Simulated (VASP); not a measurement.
# Si (P6/mmm) in VASP: single point with PBE

Aim: the single point of Si with PBE.

Everything below comes from runs of VASP 6.6.1. Logs are shortened: lines on timing, memory, paths and dates and some standing lists are left out, and cuts for length are marked.

## Step 1: The cell of the first run

Symmetry: P6/mmm, No. 191, hexagonal system. The conventional cell has a = 4.121 Å, b = 4.121 Å, c = 2.655 Å, α = 90.00°, β = 90.00°, γ = 120.00°. Within 3.1 Å of Si (site symmetry -6m2) lie 5 Si at 2.38 to 2.65 Å.

This isn't the form of Si at room conditions, which is diamond.

## Step 2: Single point, PBE

Contents of INCAR:

```
SYSTEM = Si
ALGO = Normal
EDIFF = 1E-6
ENCUT = 500
GGA = PE
GGA_COMPAT = .False.
ISIF = 2
ISMEAR = 0
LASPH = .True.
LCHARG = .False.
LREAL = .False.
LWAVE = .False.
NBANDS = 11
NELM = 120
PREC = Accurate
SIGMA = 0.028000000000000004
```

Contents of KPOINTS:

```
k-points
0
Gamma
  8 8 10
  0 0 0
```

Contents of POSCAR:

```
Si
1.0
    4.1209500000      0.0000000000      0.0000000000
   -2.0604700000      3.5688500000      0.0000000000
    0.0000000000      0.0000000000      2.6547900000
Si
2
Direct
    0.3333300000      0.6666700000      0.5000000000
    0.6666700000      0.3333300000      0.5000000000
```

Potentials or basis: VASP PAW PBE potentials, release 64 (Si).

Command:

```sh
$ cat potpaw_PBE.64/Si/POTCAR > POTCAR
$ mpirun -np 1 vasp_std > vasp.out
```

OUTCAR:

```text
SYSTEM = Si
   EDIFF = 1E-6
   ENCUT = 500
   GGA = PE
   ISIF = 2
   ISMEAR = 0
   LASPH = .True.
   LREAL = .False.
   NELM = 120
   PREC = Accurate

 ion  position               nearest neighbor table
   1  0.333  0.667  0.500-   2 2.38   2 2.38   2 2.38
   2  0.667  0.333  0.500-   1 2.38   1 2.38   1 2.38

  LATTYP: Found a hexagonal cell.
 ALAT       =     4.1209500000
 C/A-ratio  =     0.6442179595

  Lattice vectors:

 A1 = (   4.1209500000,   0.0000000000,   0.0000000000)
 A2 = (  -2.0604700000,   3.5688500000,   0.0000000000)
 A3 = (   0.0000000000,   0.0000000000,   2.6547900000)

Analysis of symmetry for initial positions (statically):
=====================================================================
 Subroutine PRICEL returns:
 Original cell was already a primitive cell.

 Routine SETGRP: Setting up the symmetry group for a
 hexagonal supercell.

 Subroutine GETGRP returns: Found  8 space group operations
 (whereof  8 operations were pure point group operations)
 out of a pool of 24 trial point group operations.

The static configuration has the point symmetry D_2h.

Analysis of symmetry for dynamics (positions and initial velocities):
=====================================================================
 Subroutine PRICEL returns:
 Original cell was already a primitive cell.

 Routine SETGRP: Setting up the symmetry group for a
 hexagonal supercell.

 Subroutine GETGRP returns: Found  8 space group operations
 (whereof  8 operations were pure point group operations)
 out of a pool of 24 trial point group operations.

The dynamic configuration has the point symmetry D_2h.

 Subroutine INISYM returns: Found  8 space group operations
 (whereof  8 operations are pure point group operations),
 and found     1 'primitive' translations

----------------------------------------------------------------------------------------

                                     Primitive cell

  volume of cell :      39.0441

  direct lattice vectors                    reciprocal lattice vectors
     4.120950000  0.000000000  0.000000000     0.242662493  0.140100813  0.000000000
    -2.060470000  3.568850000  0.000000000     0.000000000  0.280202306  0.000000000
     0.000000000  0.000000000  2.654790000     0.000000000  0.000000000  0.376677628

  length of vectors
     4.120950000  4.120949762  2.654790000     0.280202290  0.280202306  0.376677628

  position of ions in fractional coordinates (direct lattice)
     0.333330000  0.666670000  0.500000000
     0.666670000  0.333330000  0.500000000

  ion indices of the primitive-cell ions
   primitive index   ion index
                 1           1
                 2           2

----------------------------------------------------------------------------------------

 KPOINTS: k-points

Automatic generation of k-mesh.
 Grid dimensions read from file:
 generate k-points for:    8    8   10

 Generating k-lattice:

  Cartesian coordinates                     Fractional coordinates (reciprocal lattice)
     0.030332812  0.017512602  0.000000000     0.125000000  0.000000000  0.000000000
     0.000000000  0.035025288  0.000000000     0.000000000  0.125000000  0.000000000
     0.000000000  0.000000000  0.037667763     0.000000000  0.000000000  0.100000000

  Length of vectors
     0.035025286  0.035025288  0.037667763

  Shift w.r.t. Gamma in fractional coordinates (k-lattice)
     0.000000000  0.000000000  0.000000000

 Subroutine IBZKPT returns following result:
 ===========================================

 Found    126 irreducible k-points:

 Following reciprocal coordinates:
            Coordinates               Weight
  0.000000  0.000000  0.000000      1.000000
  0.125000  0.000000  0.000000      4.000000
 -0.125000  0.125000  0.000000      2.000000
  0.250000  0.000000  0.000000      4.000000
 -0.250000  0.250000  0.000000      2.000000
  0.375000  0.000000  0.000000      4.000000
[... 16 lines left out ...]
  0.125000  0.000000  0.100000      8.000000
 -0.125000  0.125000  0.100000      4.000000
 [... further k-points ...]
   k-points           NKPTS =    126   k-points in BZ     NKDIM =    126   number of bands    NBANDS=     11
   number of dos      NEDOS =    301   number of ions     NIONS =      2
   total plane-waves  NPLWV =  18000
   dimension x,y,z NGX =    30 NGY =   30 NGZ =   20
   dimension x,y,z NGXF=    60 NGYF=   60 NGZF=   40
   ions per type =               2
   NGX,Y,Z   is equivalent  to a cutoff of  12.10, 12.10, 12.52 a.u.
   NGXF,Y,Z  is equivalent  to a cutoff of  24.20, 24.20, 25.05 a.u.
 SYSTEM =  Si
   PREC   = accura    normal or accurate (medium, high low for compatibility)
   ISTART =      0    job   : 0-new  1-cont  2-samecut
   ICHARG =      2    charge: 1-file 2-atom 10-const
   ISPIN  =      1    spin polarized calculation?
   LNONCOLLINEAR =      F non collinear calculations
   LSORBIT =      F    spin-orbit coupling
   LASPH  =      T    aspherical Exc in radial PAW
   ENCUT  =  500.0 eV  36.75 Ry    6.06 a.u.   7.51  7.51  4.84*2*pi/ulx,y,z
   NELM   =    120;   NELMIN=  2; NELMDL= -5     # of ELM steps
   EDIFF  = 0.1E-05   stopping-criterion for ELM
   LREAL  =      F    real-space projection
   EDIFFG = 0.1E-04   stopping-criterion for IOM
   NSW    =      0    number of steps for IOM
   IBRION =     -1    ionic relax: 0-MD 1-quasi-New 2-CG
   NFREE  =      0    steps in history (QN), initial steepest desc. (CG)
   ISIF   =      2    stress and relaxation
   ISYM   =      2    0-nonsym 1-usesym 2-fastsym
   POTIM  = 0.5000    time-step for ionic-motion
   TEBEG  =    0.0;   TEEND  =   0.0 temperature during run
   PSTRESS=    0.0 pullay stress
   NELECT =       8.0000    total number of electrons
   NUPDOWN=      -1.0000    fix difference up-down
   EMIN   =  10.00;   EMAX   =-10.00  energy-range for DOS
   EFERMI =   0.00;   METHOD = LEGACY
   ISMEAR =     0;   SIGMA  =   0.03  broadening in eV -4-tet -1-fermi 0-gaus
   EFERMI_NEDOS =   21; number of points for ismear=-14 and -15
   IALGO  =     38    algorithm
   IMIX   =      4    mixing-type and parameters
     AMIX     =   0.40;   BMIX     =  1.00
     AMIX_MAG =   1.60;   BMIX_MAG =  1.00
  volume/ion in A,a.u.               =      19.52       131.74
  Fermi-wavevector in a.u.,A,eV,Ry     =   0.965131  1.823833 12.673523  0.931478
  Thomas-Fermi vector in A             =   2.094821
   LORBIT       =      0    0 simple, 1 ext, 2 COOP (PROOUT), +10 PAW based schemes
   GGA     = PE    functional components
   LHFCALC =     F    Hartree Fock is set to
   AEXX    =    0.0000 exact exchange contribution
   IVDW    =     0    specifies the selected vdW correction
   LEPSILON=     F    determine dielectric tensor
   LRPA    =     F    only Hartree local field effects (RPA)
 non-spin polarized calculation
 Gauss-broadening in eV      SIGMA  =   0.03
  energy-cutoff  :      500.00
  volume of cell :       39.04
 maximum number of plane-waves:      1011
   NGX = 15   NGY = 15   NGZ =  9

 number of electron       8.0000001 magnetization

 Free energy of the ion-electron system (eV)
  ---------------------------------------------------
  ext. energy  EPLUGINS =         0.00000000
  ---------------------------------------------------
  free energy    TOTEN  =       -10.08280409 eV

  energy without entropy =      -10.08218858  energy(sigma->0) =      -10.08249634

 E-fermi :   6.1345     XC(G=0):  -9.5919

 val. band max:        6.1089375956   @ k =  -0.1250   0.5000   0.1000
 cond. band min:       6.1426764476   @ k =  -0.3750   0.2500   0.0000
 fundamental gap:      0.0337388521
 Fermi energy:         6.1344600164

 k-point     1 :       0.0000    0.0000    0.0000
  band No.  band energies     occupation
      1      -6.1379      2.00000
      2       3.3067      2.00000
      3       3.3070      2.00000
      4       3.4297      2.00000
      5       7.4332      0.00000
      6       7.4336      0.00000
      7      11.7493      0.00000
      8      12.5464      0.00000
      9      14.9613      0.00000
     10      19.1629      0.00000
     11      21.9184      0.00000

 k-point     2 :       0.1250    0.0000    0.0000
  band No.  band energies     occupation
      1      -5.9832      2.00000
      2       1.4815      2.00000
      3       3.0608      2.00000
      4       4.9973      2.00000
      5       7.4172      0.00000
      6       8.0057      0.00000
      7      12.5422      0.00000
      8      12.6726      0.00000
      9      15.1111      0.00000
     10      18.4842      0.00000
     11      21.7253      0.00000

 k-point     3 :      -0.1250    0.1250    0.0000
  band No.  band energies     occupation
      1      -5.9832      2.00000
      2       1.4816      2.00000
      3       3.0606      2.00000
      4       4.9974      2.00000
      5       7.4171      0.00000
      6       8.0059      0.00000
      7      12.5421      0.00000
      8      12.6726      0.00000
      9      15.1111      0.00000
     10      18.4843      0.00000
     11      21.7251      0.00000

 k-point     4 :       0.2500    0.0000    0.0000
  band No.  band energies     occupation
      1      -5.5297      2.00000
      2      -0.2969      2.00000
      3       2.6038      2.00000
      4       5.3245      2.00000
      5       8.5766      0.00000
      6       9.4373      0.00000
      7      13.0402      0.00000
      8      14.0292      0.00000
      9      15.7439      0.00000
     10      17.2703      0.00000
     11      19.5463      0.00000
[... 239 lines left out ...]
 k-point    22 :       0.0000    0.0000    0.1000
  band No.  band energies     occupation
      1      -5.9398      2.00000
      2       3.4735      2.00000
      3       3.4738      2.00000
      4       3.6268      2.00000
      5       7.6125      0.00000
      6       7.6128      0.00000
      7       9.6925      0.00000
      8      12.5251      0.00000
      9      17.4768      0.00000
     10      17.7349      0.00000
     11      19.8629      0.00000

 k-point    23 :       0.1250    0.0000    0.1000
  band No.  band energies     occupation
      1      -5.7852      2.00000
      2       1.6689      2.00000
      3       3.2290      2.00000
      4       5.1712      2.00000
      5       7.5840      0.00000
      6       8.1829      0.00000
      7       9.9066      0.00000
      8      13.3236      0.00000
      9      16.8763      0.00000
     10      17.5033      0.00000
     11      19.6223      0.00000

 k-point    24 :      -0.1250    0.1250    0.1000
  band No.  band energies     occupation
      1      -5.7852      2.00000
      2       1.6691      2.00000
      3       3.2288      2.00000
      4       5.1712      2.00000
      5       7.5839      0.00000
      6       8.1831      0.00000
      7       9.9066      0.00000
      8      13.3236      0.00000
      9      16.8764      0.00000
     10      17.5033      0.00000
     11      19.6221      0.00000

 [... further k-points ...]

------------------------ aborting loop because EDIFF is reached ----------------------------------------

  FORCE on cell =-STRESS in cart. coord.  units (eV):
  Direction    XX          YY          ZZ          XY          YZ          ZX
  --------------------------------------------------------------------------------------
  -------------------------------------------------------------------------------------
  Total        0.0530497      0.0538824     -0.1265656      0.0007211      0.0000000      0.0000000
  in kB        2.1768971      2.2110649     -5.1936242      0.0295906      0.0000000      0.0000000
  external PRESSURE =      -0.2685541 kB  Pullay stress =       0.0000000 kB

 VOLUME and BASIS-vectors are now :
 -----------------------------------------------------------------------------
  energy-cutoff  :      500.00
  volume of cell :       39.04
      direct lattice vectors                 reciprocal lattice vectors
     4.120950000  0.000000000  0.000000000     0.242662493  0.140100813  0.000000000
    -2.060470000  3.568850000  0.000000000     0.000000000  0.280202306  0.000000000
     0.000000000  0.000000000  2.654790000     0.000000000  0.000000000  0.376677628

 POSITION                                       TOTAL-FORCE (eV/Angst)
 -----------------------------------------------------------------------------------
     -0.00002      2.37925      1.32740         0.000355     -0.000205      0.000000
      2.06050      1.18960      1.32740        -0.000355      0.000205      0.000000
 -----------------------------------------------------------------------------------
    total drift:                               -0.000000      0.000000     -0.000000

  FREE ENERGIE OF THE ION-ELECTRON SYSTEM (eV)
  ---------------------------------------------------
  free  energy   TOTEN  =       -10.0828040949 eV

  energy  without entropy=      -10.0821885806  energy(sigma->0) =      -10.08249634
```

Run time: 62 s. Hardware: 1 thread of AMD EPYC, shared host; peak memory 0.13 GiB.

What came out:

| Item | Value |
| --- | --- |
| Free energy | -10.0828 eV |
| Pressure | 0.0 GPa |
| Band gap on the k mesh | zero (bands 4 and 5 overlap by 4.19 eV) |

Levels at points of the mesh, in eV from the Fermi level:
```
           k point  band 1  band 2  band 3  band 4  band 5  band 6  band 7  band 8  band 9
(0.00, 0.00, 0.00)  -12.27   -2.83   -2.83   -2.70    1.30    1.30    5.61    6.41    8.83
(0.50, 0.00, 0.00)  -10.44   -8.75   -4.01   -1.25    6.20    7.09    7.18    7.85    8.19
(0.50, 0.50, 0.00)  -10.44   -8.75   -4.01   -1.25    6.20    7.09    7.18    7.85    8.19
(0.00, 0.00, 0.50)   -8.38   -5.84   -0.13   -0.13    1.25    3.20    4.34    4.34    5.36
(0.50, 0.00, 0.50)   -6.53   -4.95   -4.20   -2.55   -1.16    2.93    3.95    5.11    9.95
(0.50, 0.50, 0.50)   -6.53   -4.95   -4.20   -2.55   -1.16    2.93    3.95    5.11    9.95
```

The gap in the log of VASP goes by the Fermi energy; the results here count the filled bands.